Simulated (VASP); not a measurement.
# SnSe2 in VASP: a series of runs, part 2 of 2

VASP 6.6.1. Earlier steps stand in the parts before.

**3. Relaxation of the atoms, PBEsol**

File INCAR:

```
SYSTEM = SnSe2
ALGO = Normal ; EDIFF = 1E-7
EDIFFG = -0.03 ; ENCUT = 450
GGA = PS ; GGA_COMPAT = .FALSE.
IBRION = 2 ; ISIF = 2
ISMEAR = -1 ; LASPH = .TRUE.
LCHARG = .FALSE. ; LREAL = .FALSE.
LWAVE = .FALSE. ; NELM = 120
NELMDL = -8 ; NELMIN = 4
NSW = 100 ; PREC = Accurate
SIGMA = 0.05
```

File KPOINTS:

```
k-points
0
G
  9 9 1
  0 0 0
```

File POSCAR:

```
SnSe2
1.0
    3.9535540000      0.0000000000      0.0000000000
   -1.9767770000      3.4238780000      0.0000000000
    0.0000000000      0.0000000000     18.0000000000
Sn Se
1 2
Direct
    0.0000000000      0.0000000000      0.5000000000
    0.3333330000      0.6666670000      0.5881690000
    0.6666670000      0.3333330000      0.4118310000
```

Potentials or basis: VASP PAW PBE potentials, release 64 (Sn_d, Se).

On the command line:

```console
$ cat potpaw_PBE.64/Sn_d/POTCAR potpaw_PBE.64/Se/POTCAR > POTCAR
$ mpirun -np 1 vasp_std > vasp.out
```

OUTCAR:

```text
SYSTEM = SnSe2
   EDIFF = 1E-7
   EDIFFG = -0.03
   ENCUT = 450
   GGA = PS
   IBRION = 2
   ISIF = 2
   ISMEAR = -1
   LASPH = .TRUE.
   LREAL = .FALSE.
   NELM = 120
   NELMDL = -8
   NELMIN = 4
   NSW = 100
   PREC = Accurate

 ion  position               nearest neighbor table
   1  0.000  0.000  0.500-   2 2.78   3 2.78   2 2.78   3 2.78   3 2.78   2 2.78
   2  0.333  0.667  0.588-   1 2.78   1 2.78   1 2.78
   3  0.667  0.333  0.412-   1 2.78   1 2.78   1 2.78

  LATTYP: Found a hexagonal cell.
 ALAT       =     3.9535540000
 C/A-ratio  =     4.5528655989

  Lattice vectors:

 A1 = (   3.9535540000,   0.0000000000,   0.0000000000)
 A2 = (  -1.9767770000,   3.4238780000,   0.0000000000)
 A3 = (   0.0000000000,   0.0000000000,  18.0000000000)

Analysis of symmetry for initial positions (statically):
=====================================================================
 Subroutine PRICEL returns:
 Original cell was already a primitive cell.

 Routine SETGRP: Setting up the symmetry group for a
 hexagonal supercell.

 Subroutine GETGRP returns: Found 12 space group operations
 (whereof 12 operations were pure point group operations)
 out of a pool of 24 trial point group operations.

The static configuration has the point symmetry D_3d.

Analysis of symmetry for dynamics (positions and initial velocities):
=====================================================================
 Subroutine PRICEL returns:
 Original cell was already a primitive cell.

 Routine SETGRP: Setting up the symmetry group for a
 hexagonal supercell.

 Subroutine GETGRP returns: Found 12 space group operations
 (whereof 12 operations were pure point group operations)
 out of a pool of 24 trial point group operations.

The dynamic configuration has the point symmetry D_3d.

 Subroutine INISYM returns: Found 12 space group operations
 (whereof 12 operations are pure point group operations),
 and found     1 'primitive' translations

----------------------------------------------------------------------------------------

                                     Primitive cell

  volume of cell :     243.6568

  direct lattice vectors                    reciprocal lattice vectors
     3.953554000  0.000000000  0.000000000     0.252936978  0.146033241  0.000000000
    -1.976777000  3.423878000  0.000000000     0.000000000  0.292066481  0.000000000
     0.000000000  0.000000000 18.000000000     0.000000000  0.000000000  0.055555556

  length of vectors
     3.953554000  3.953553827 18.000000000     0.292066469  0.292066481  0.055555556

  position of ions in fractional coordinates (direct lattice)
     0.000000000  0.000000000  0.500000000
     0.333333000  0.666667000  0.588169000
     0.666667000  0.333333000  0.411831000

  ion indices of the primitive-cell ions
   primitive index   ion index
                 1           1
                 2           2
                 3           3

----------------------------------------------------------------------------------------

 KPOINTS: k-points

Automatic generation of k-mesh.
 Grid dimensions read from file:
 generate k-points for:    9    9    1

 Generating k-lattice:

  Cartesian coordinates                     Fractional coordinates (reciprocal lattice)
     0.028104109  0.016225916  0.000000000     0.111111111 -0.000000000  0.000000000
     0.000000000  0.032451831  0.000000000     0.000000000  0.111111111  0.000000000
     0.000000000  0.000000000  0.055555556     0.000000000  0.000000000  1.000000000

  Length of vectors
     0.032451830  0.032451831  0.055555556

  Shift w.r.t. Gamma in fractional coordinates (k-lattice)
     0.000000000  0.000000000  0.000000000

 Subroutine IBZKPT returns following result:
 ===========================================

 Found     12 irreducible k-points:

 Following reciprocal coordinates:
            Coordinates               Weight
  0.000000  0.000000  0.000000      1.000000
  0.111111  0.000000  0.000000      6.000000
  0.222222  0.000000  0.000000      6.000000
  0.333333  0.000000  0.000000      6.000000
  0.444444  0.000000  0.000000      6.000000
  0.111111  0.111111  0.000000      6.000000
  0.222222  0.111111  0.000000     12.000000
  0.333333  0.111111  0.000000     12.000000
  0.444444  0.111111  0.000000      6.000000
  0.222222  0.222222  0.000000      6.000000
  0.333333  0.222222  0.000000     12.000000
  0.333333  0.333333  0.000000      2.000000
   k-points           NKPTS =     12   k-points in BZ     NKDIM =     12   number of bands    NBANDS=     17
   number of dos      NEDOS =    301   number of ions     NIONS =      3
   total plane-waves  NPLWV =  98784
   dimension x,y,z NGX =    28 NGY =   28 NGZ =  126
   dimension x,y,z NGXF=    56 NGYF=   56 NGZF=  252
   ions per type =               1   2
   NGX,Y,Z   is equivalent  to a cutoff of  11.77, 11.77, 11.64 a.u.
   NGXF,Y,Z  is equivalent  to a cutoff of  23.55, 23.55, 23.27 a.u.
 SYSTEM =  SnSe2
   PREC   = accura    normal or accurate (medium, high low for compatibility)
   ISTART =      0    job   : 0-new  1-cont  2-samecut
   ICHARG =      2    charge: 1-file 2-atom 10-const
   ISPIN  =      1    spin polarized calculation?
   LNONCOLLINEAR =      F non collinear calculations
   LSORBIT =      F    spin-orbit coupling
   LASPH  =      T    aspherical Exc in radial PAW
   ENCUT  =  450.0 eV  33.07 Ry    5.75 a.u.   6.84  6.84 31.13*2*pi/ulx,y,z
   NELM   =    120;   NELMIN=  4; NELMDL= -8     # of ELM steps
   EDIFF  = 0.1E-06   stopping-criterion for ELM
   LREAL  =      F    real-space projection
   EDIFFG = -.3E-01   stopping-criterion for IOM
   NSW    =    100    number of steps for IOM
   IBRION =      2    ionic relax: 0-MD 1-quasi-New 2-CG
   NFREE  =      1    steps in history (QN), initial steepest desc. (CG)
   ISIF   =      2    stress and relaxation
   ISYM   =      2    0-nonsym 1-usesym 2-fastsym
   POTIM  = 0.5000    time-step for ionic-motion
   TEBEG  =    0.0;   TEEND  =   0.0 temperature during run
   PSTRESS=    0.0 pullay stress
   NELECT =      26.0000    total number of electrons
   NUPDOWN=      -1.0000    fix difference up-down
   EMIN   =  10.00;   EMAX   =-10.00  energy-range for DOS
   EFERMI =   0.00;   METHOD = LEGACY
   ISMEAR =    -1;   SIGMA  =   0.05  broadening in eV -4-tet -1-fermi 0-gaus
   EFERMI_NEDOS =   21; number of points for ismear=-14 and -15
   IALGO  =     38    algorithm
   IMIX   =      4    mixing-type and parameters
     AMIX     =   0.40;   BMIX     =  1.00
     AMIX_MAG =   1.60;   BMIX_MAG =  1.00
  volume/ion in A,a.u.               =      81.22       548.09
  Fermi-wavevector in a.u.,A,eV,Ry     =   0.776497  1.467367  8.203600  0.602948
  Thomas-Fermi vector in A             =   1.878987
   LORBIT       =      0    0 simple, 1 ext, 2 COOP (PROOUT), +10 PAW based schemes
   GGA     = PS    functional components
   LHFCALC =     F    Hartree Fock is set to
   AEXX    =    0.0000 exact exchange contribution
   IVDW    =     0    specifies the selected vdW correction
   LEPSILON=     F    determine dielectric tensor
   LRPA    =     F    only Hartree local field effects (RPA)
 conjugate gradient relaxation of ions
 non-spin polarized calculation
  energy-cutoff  :      450.00
  volume of cell :      243.66
 maximum number of plane-waves:      5313
 NGX is ok and might be reduce to    28
   NGX = 13   NGY = 13   NGZ = 63

--------------------------------------- Ionic step        1  -------------------------------------------

 number of electron      25.9999998 magnetization

 Free energy of the ion-electron system (eV)
  ---------------------------------------------------
  ext. energy  EPLUGINS =         0.00000000
  ---------------------------------------------------
  free energy    TOTEN  =       -12.81724381 eV

  energy without entropy =      -12.81719230  energy(sigma->0) =      -12.81721806

------------------------ aborting loop because EDIFF is reached ----------------------------------------

  FORCE on cell =-STRESS in cart. coord.  units (eV):
  Direction    XX          YY          ZZ          XY          YZ          ZX
  --------------------------------------------------------------------------------------
  -------------------------------------------------------------------------------------
  Total       -2.7216683     -2.7216680     -1.3096295      0.0000000      0.0000000      0.0000000
  in kB      -17.8964675    -17.8964654     -8.6115351      0.0000000      0.0000000      0.0000000
  external PRESSURE =     -14.8014894 kB  Pullay stress =       0.0000000 kB
[... 59 lines left out ...]
  energy  without entropy=      -12.8303017985  energy(sigma->0) =      -12.83031852

--------------------------------------- Ionic step        3  -------------------------------------------

 number of electron      26.0000000 magnetization

 Free energy of the ion-electron system (eV)
  ---------------------------------------------------
  ext. energy  EPLUGINS =         0.00000000
  ---------------------------------------------------
  free energy    TOTEN  =       -12.83806037 eV

  energy without entropy =      -12.83804294  energy(sigma->0) =      -12.83805166

 E-fermi :  -2.6251     XC(G=0):  -3.6591

 val. band max:       -3.1225124258   @ k =   0.1111   0.0000   0.0000
 cond. band min:      -2.1688218503   @ k =   0.4444   0.0000   0.0000
 fundamental gap:      0.9536905755
 Fermi energy:        -2.6250904272

 k-point     1 :       0.0000    0.0000    0.0000
  band No.  band energies     occupation
      1     -23.9819      2.00000
      2     -23.9819      2.00000
      3     -23.9621      2.00000
      4     -23.9482      2.00000
      5     -23.9482      2.00000
      6     -16.2254      2.00000
[... 9 lines left out ...]
     16       1.3369      0.00000
     17       1.3369      0.00000
[... 248 lines left out ...]
  FREE ENERGIE OF THE ION-ELECTRON SYSTEM (eV)
  ---------------------------------------------------
  free  energy   TOTEN  =       -12.8380603737 eV

  energy  without entropy=      -12.8380429381  energy(sigma->0) =      -12.83805166

 reached required accuracy - stopping structural energy minimisation
```

OSZICAR:

```text
N       E                     dE             d eps       ncg     rms          rms(c)
DAV:   1     0.168187594530E+03    0.16819E+03   -0.10794E+04   472   0.115E+03
DAV:   2     0.441787251922E+01   -0.16377E+03   -0.16137E+03   543   0.252E+02
DAV:   3    -0.126312224692E+02   -0.17049E+02   -0.17022E+02   499   0.963E+01
[... 46 lines left out ...]
DAV:   9    -0.128380573802E+02   -0.35389E-05   -0.41114E-07   391   0.300E-03    0.304E-04
DAV:  10    -0.128380590399E+02   -0.16597E-05   -0.16720E-07   440   0.140E-03    0.295E-04
DAV:  11    -0.128380600562E+02   -0.10163E-05   -0.12310E-07   416   0.100E-03    0.117E-04
DAV:  12    -0.128380603144E+02   -0.25821E-06   -0.27803E-08   449   0.643E-04    0.601E-05
DAV:  13    -0.128380603737E+02   -0.59265E-07   -0.10424E-08   440   0.368E-04
   3 F= -.12838060E+02 E0= -.12838052E+02  d E =-.208166E-01
```

It took 6.4 min on 1 thread of Intel Xeon 8259CL, shared host; peak memory 0.32 GiB.

What came out:

```
Free energy                  : -12.8381 eV
Energy gained by relaxing    : 6.9 meV/atom
Ionic steps                  : 3
Largest force after relaxing : 0.007 eV/Å
Band gap on the k mesh       : 0.95 eV (least direct gap 1.15 eV)
```

Forces on the atoms (eV/Å):
```
Sn   0.000  0.000  0.000
Se   0.000  0.000  0.007
Se   0.000  0.000 -0.007
```

The path:
| step | energy change (eV) | largest force (eV/Å) | pressure (GPa) |
| --- | --- | --- | --- |
| 1 | 0.0000 | 0.4098 | -1.48 |
| 2 | -0.0131 | 0.2513 | -1.28 |
| 3 | -0.0208 | 0.0067 | -0.95 |

Final structure:
```
Sn Se
1.0
     3.95355    0.00000    0.00000
    -1.97678    3.42388    0.00000
     0.00000    0.00000   18.00000
Sn Se
1 2
Cartesian
  0.0000 0.0000 9.0000
  0.0000 2.2826 10.5359
  1.9768 1.1413 7.4641
```

Levels at points of the mesh, in eV from the valence-band top:
```
           k point  band 9  band 10  band 11  band 12  band 13  band 14  band 15  band 16  band 17
(0.00, 0.00, 0.00)   -0.58    -0.52    -0.52    -0.12    -0.12     1.35     2.80     4.46     4.46
```

Caveat: there is no dipole correction, which matters where the two faces differ; the PAW data sets were made with another functional, which shifts forces and pressure a little; spin-orbit coupling is left out, which moves the levels of the heavy elements.
